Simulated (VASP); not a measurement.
A run of VASP 6.6.1 is set up as follows.

File INCAR:

```
SYSTEM = ScAl3N4
PREC = Accurate
ENCUT = 520
EDIFF = 1E-6
ISMEAR = 0
SIGMA = 0.1
LREAL = .FALSE.
LASPH = .TRUE.
NELM = 100
ALGO = Normal
ISIF = 2
LWAVE = .FALSE.
LCHARG = .FALSE.
GGA = PE
NBANDS = 30
```

Contents of KPOINTS:

```
regular mesh
0
G
  6 6 6
  0 0 0
```

The input POSCAR:

```
ScAl3N4
1.0
   -3.2215000000      0.0000000000      0.0000000000
    0.0000000000      5.5798016766      0.0000000000
    1.6107500000     -2.7899008383     -5.0615000000
Sc Al N
1 3 4
Direct
    0.0000000000      0.3333333300      0.0000000000
    0.5000000000      0.8333333300      0.0000000000
    0.7500000000      0.4166666700      0.5000000000
    0.2500000000      0.9166666700      0.5000000000
    0.8090000000      0.1423333300      0.6180000000
    0.3090000000      0.6423333300      0.6180000000
    0.5590000000      0.2256666700      0.1180000000
    0.0590000000      0.7256666700      0.1180000000
```

Potentials or basis: VASP PAW PBE potentials, release 64 (Sc_sv, Al, N).

Run with:

```sh
$ cat potpaw_PBE.64/Sc_sv/POTCAR potpaw_PBE.64/Al/POTCAR potpaw_PBE.64/N/POTCAR > POTCAR
$ mpirun -np 1 vasp_std > vasp.out
```

Q: Predict the band gap on the k mesh.

A: 3.73 eV (least direct gap 3.98 eV).

Q: Estimate the largest force.

A: 3.331 eV/Å.

Q: Estimate the pressure.

A: 5.9 GPa.

Forces on the atoms (eV/Å):
```
Sc   0.000 -0.313 -1.008
Al   0.000  0.238 -0.534
Al   0.000 -0.179  0.156
Al   0.000  0.195  0.176
N    0.000 -0.030  3.319
N    0.000  0.027  0.191
N    0.000 -2.915 -1.612
N    0.000  2.976 -0.687
```

Caveat: the cell stands under pressure; forces of over 1 eV/Å act on the atoms, so gaps and moduli don't describe the material at rest. A k mesh can miss the band edges.

Cost: the PBE single point behind this (8 atoms in its input) took 1.7 min of wall time on one MPI rank of Intel Xeon 8481C. The host was shared with other jobs, which can slow a run.
